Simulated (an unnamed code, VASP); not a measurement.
## Two plane-wave programs on TiMo59S119

```
Mo S Ti
1.0
    15.61164    0.00000    0.00000
     0.00000   16.22410    0.00000
     0.00000    0.00000   12.08270
Mo S Ti
59 119 1
Direct
  0.00009 0.22230 0.24818
  0.10020 0.05574 0.24847
  0.00001 0.11116 0.74916
  0.10004 0.27782 0.74923
  0.00061 0.55605 0.24853
  0.10031 0.38933 0.24821
  0.99999 0.44444 0.74947
  0.10002 0.61099 0.74966
  0.00022 0.88894 0.24902
  0.10033 0.72248 0.24943
  0.99992 0.77769 0.74958
  0.09998 0.94441 0.74936
  0.20055 0.22260 0.24819
  0.30017 0.05508 0.24844
  0.20003 0.11112 0.74926
  0.30010 0.27786 0.74949
  0.20092 0.55607 0.24927
  0.30091 0.38998 0.24931
  0.20011 0.44446 0.74958
  0.30022 0.61108 0.74976
  0.20015 0.88885 0.24936
  0.30082 0.72180 0.25229
  0.20003 0.77768 0.74969
  0.30005 0.94439 0.74955
  0.40015 0.22203 0.24881
  0.49988 0.05471 0.24855
  0.40001 0.11121 0.74944
  0.50003 0.27796 0.74969
  0.40148 0.55861 0.25608
  0.49968 0.38956 0.25136
  0.40021 0.44460 0.74982
  0.50002 0.61111 0.75001
  0.40001 0.88788 0.24941
  0.49790 0.71920 0.25622
  0.40010 0.77759 0.74977
  0.50001 0.94442 0.74967
  0.59988 0.22148 0.24883
  0.69972 0.05440 0.24839
  0.59997 0.11127 0.74948
  0.69994 0.27796 0.74959
  0.69957 0.38799 0.24932
  0.59991 0.44454 0.75009
  0.69988 0.61117 0.75017
  0.59931 0.88715 0.24953
  0.69899 0.72182 0.25156
  0.59995 0.77758 0.74991
  0.69996 0.94445 0.74962
  0.79980 0.22159 0.24832
  0.90004 0.05522 0.24845
  0.79998 0.11124 0.74929
  0.89996 0.27787 0.74929
  0.80048 0.55619 0.24937
  0.89972 0.38912 0.24831
  0.79984 0.44456 0.74980
  0.89988 0.61106 0.74979
  0.79994 0.88850 0.24910
  0.90019 0.72234 0.24920
  0.79987 0.77770 0.74983
  0.89993 0.94444 0.74940
  0.99998 0.22235 0.61908
  0.10004 0.05552 0.61912
  0.00004 0.11128 0.37834
  0.10023 0.27806 0.37798
  0.00001 0.22227 0.87925
  0.09998 0.05561 0.87931
  0.00005 0.11102 0.11841
  0.10035 0.27808 0.11835
  0.99990 0.55561 0.61949
  0.10008 0.38904 0.61928
  0.00007 0.44457 0.37814
  0.10029 0.61113 0.37900
  0.99999 0.55549 0.87973
  0.10004 0.38886 0.87949
  0.00003 0.44488 0.11848
  0.10130 0.61168 0.11895
  0.99993 0.88878 0.61935
  0.09999 0.72212 0.61961
  0.00013 0.77802 0.37926
  0.10006 0.94491 0.37895
  0.99997 0.88892 0.87950
  0.09998 0.72218 0.87971
  0.00031 0.77779 0.11917
  0.10036 0.94424 0.11897
  0.20014 0.22232 0.61920
  0.30010 0.05550 0.61930
  0.20031 0.11139 0.37825
  0.30023 0.27815 0.37853
  0.20002 0.22224 0.87936
  0.29998 0.05559 0.87947
  0.20042 0.11116 0.11845
  0.30103 0.27895 0.11873
  0.20016 0.55560 0.61960
  0.30026 0.38908 0.61954
  0.20021 0.44464 0.37839
  0.29983 0.61035 0.38242
  0.20017 0.55555 0.87980
  0.30018 0.38897 0.87977
  0.20109 0.44523 0.11890
  0.30507 0.61217 0.12154
  0.20006 0.88879 0.61947
  0.30007 0.72216 0.61960
  0.19954 0.77826 0.38024
  0.30018 0.94445 0.37909
  0.19997 0.88889 0.87961
  0.30012 0.72214 0.87994
  0.20138 0.77717 0.12054
  0.30040 0.94329 0.11885
  0.40011 0.22238 0.61938
  0.50001 0.05554 0.61943
  0.40004 0.11065 0.37850
  0.50003 0.27705 0.37916
  0.40003 0.22229 0.87967
  0.49998 0.05564 0.87958
  0.40017 0.11088 0.11862
  0.50002 0.27898 0.12006
  0.40037 0.55575 0.61964
  0.50021 0.38906 0.61963
  0.39982 0.44524 0.38133
  0.40022 0.55571 0.88042
  0.50002 0.38899 0.88026
  0.40311 0.45015 0.12248
  0.50056 0.61057 0.38488
  0.40009 0.88873 0.61963
  0.50004 0.72187 0.61969
  0.40059 0.77825 0.38247
  0.49994 0.94382 0.37871
  0.40001 0.88876 0.87979
  0.49993 0.72199 0.88044
  0.40159 0.77297 0.12163
  0.49986 0.94293 0.11905
  0.59997 0.22245 0.61941
  0.69992 0.05555 0.61938
  0.59991 0.11009 0.37854
  0.70004 0.27676 0.37868
  0.59999 0.22236 0.87974
  0.70002 0.05567 0.87948
  0.59976 0.11034 0.11856
  0.69944 0.27756 0.11881
  0.59993 0.55565 0.62005
  0.69979 0.38914 0.61961
  0.60106 0.44413 0.38118
  0.70066 0.61006 0.38136
  0.59972 0.55571 0.88064
  0.69987 0.38893 0.88010
  0.59826 0.44788 0.12261
  0.69599 0.61059 0.12268
  0.59996 0.88867 0.61969
  0.69998 0.72203 0.61975
  0.59900 0.77719 0.38162
  0.69955 0.94364 0.37884
  0.59998 0.88878 0.87986
  0.69991 0.72220 0.88035
  0.59627 0.77196 0.12257
  0.69921 0.94255 0.11890
  0.79986 0.22242 0.61921
  0.89992 0.05555 0.61916
  0.79978 0.11044 0.37825
  0.89990 0.27773 0.37806
  0.80001 0.22232 0.87948
  0.90001 0.05565 0.87932
  0.79969 0.11031 0.11849
  0.89972 0.27780 0.11847
  0.79974 0.55571 0.61973
  0.89978 0.38912 0.61935
  0.79972 0.44448 0.37802
  0.90077 0.61122 0.37892
  0.79990 0.55564 0.88018
  0.89997 0.38890 0.87959
  0.79896 0.44494 0.11940
  0.89995 0.61153 0.11897
  0.79986 0.88876 0.61951
  0.89980 0.72212 0.61960
  0.80026 0.77778 0.37951
  0.90004 0.94443 0.37887
  0.79999 0.88894 0.87972
  0.89991 0.72221 0.87989
  0.79868 0.77685 0.12028
  0.89992 0.94387 0.11885
  0.59840 0.55629 0.25578
```

Alike in both runs: functional PBE; k mesh 1 × 1 × 1; occupations fermi-dirac, width 0.01 eV; no spin polarisation.

The unnamed code relaxed the structure, and its values are those at the end. VASP's run is a single point on that final structure, the one shown.

|  | VASP | unnamed code |
| --- | --- | --- |
| version | VASP 6.6.1 | unnamed code |
| potentials or method | VASP PAW PBE potentials, release 64 (Mo_sv, S, Ti_sv) | plane-wave PAW DFT |
| plane-wave cutoff (eV) | 400 | 420 |
| valence electrons in the cell | 1552 | 1552 |

```tsv
	VASP	unnamed code	unnamed code less VASP
rms of the force components (eV/Å)	0.006	0.001	-0.0053
```

The functional is the same, so the differences come from potentials, cutoffs and numerics.

Time and hardware:

- unnamed code: 15 s of wall time on 1 NVIDIA H100 GPU, with 4 threads of an AMD EPYC 7R13 (Zen 3).

Each run was timed once on a shared host, so it is rough. The unnamed code's time covers its whole relaxation, of 6 steps. The unnamed code was a development build.
